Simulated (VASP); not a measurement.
**P2C2O: single point with PBE+D3(BJ)**

P2C2O:

```
P C O
1.0
     2.87375    0.00000    0.00000
    -1.43687    2.48874    0.00000
     0.00000    0.00000    7.14393
P C O
2 2 1
Direct
  0.33333 0.66667 0.21866
  0.66667 0.33333 0.78134
  0.33333 0.66667 0.70409
  0.66667 0.33333 0.29591
  0.00000 0.00000 0.00000
```

The cell was generated, and may not be a known phase.

```
Program                : VASP 6.6.1
Task                   : single point
Functional             : PBE
Dispersion             : D3(BJ)
Potentials or basis    : VASP PAW PBE potentials, release 64 (P, C, O)
Cutoff                 : 520 eV
k mesh                 : 6 × 6 × 4
Occupations            : gaussian, width 0.1 eV
Spin                   : collinear spin, ferromagnetic start
Starting moments       : [0.0, 0.0, 1.0, 1.0, 1.0] μB
Dipole correction      : no
Further INCAR settings : ALGO = Normal; EDIFF = 1e-06; NBANDS = 24
```

```yaml
Pressure: -0.2 GPa
Largest_force: 0.019 eV/Å
Band_gap_on_the_k_mesh: zero (filled and empty bands overlap)
Net_moment: 0.00 μB per cell
Valence_electrons_inside_the_program's_atomic_spheres: P 2.41; C 2.55; O 4.92
Dispersion_energy_per_atom: -0.282 eV
```

Forces in eV/Å, atoms in the order of the input:
```
P    0.000  0.000  0.019
P    0.000  0.000 -0.019
C    0.000  0.000  0.017
C    0.000  0.000 -0.017
O    0.000  0.000  0.000
```

Stress tensor (GPa, compression positive):
```
-0.32  0.00  0.00
 0.00 -0.32  0.00
 0.00  0.00  0.03
```

Levels at points of the mesh, in eV from the Fermi level:
Spin up:
| k point | band 10 | band 11 | band 12 | band 13 | band 14 | band 15 |
| --- | --- | --- | --- | --- | --- | --- |
| (0.00, 0.00, 0.00) | -2.02 | -2.02 | 0.02 | 2.26 | 4.87 | 5.05 |
| (0.50, 0.00, 0.00) | -2.01 | -1.81 | -0.58 | -0.41 | 2.54 | 2.89 |
| (0.00, 0.00, 0.50) | -2.02 | -2.02 | -1.30 | 3.38 | 4.66 | 4.99 |
| (0.50, 0.00, 0.50) | -2.74 | -1.98 | 0.08 | 0.09 | 2.39 | 3.20 |
Spin down:
```csv
k point,band 9,band 10,band 11,band 12,band 13,band 14,band 15,band 16
"(0.00, 0.00, 0.00)",-2.46,-2.02,-2.02,0.02,2.26,4.87,5.05,5.05
"(0.50, 0.00, 0.00)",-3.74,-2.01,-1.81,-0.57,-0.41,2.54,2.89,4.95
"(0.00, 0.00, 0.50)",-2.50,-2.02,-2.02,-1.30,3.38,4.66,4.99,4.99
"(0.50, 0.00, 0.50)",-3.95,-2.74,-1.97,0.08,0.09,2.39,3.20,4.41
```

Wall time 32 s on 1 thread of Intel(R) Xeon(R) 6975P-C (Granite Rapids), with other jobs on the host, peak memory 0.22 GiB.

Caveat: the k points lie up to 0.42 Å⁻¹ apart; semilocal functionals underestimate gaps, and a narrow one can read as zero.
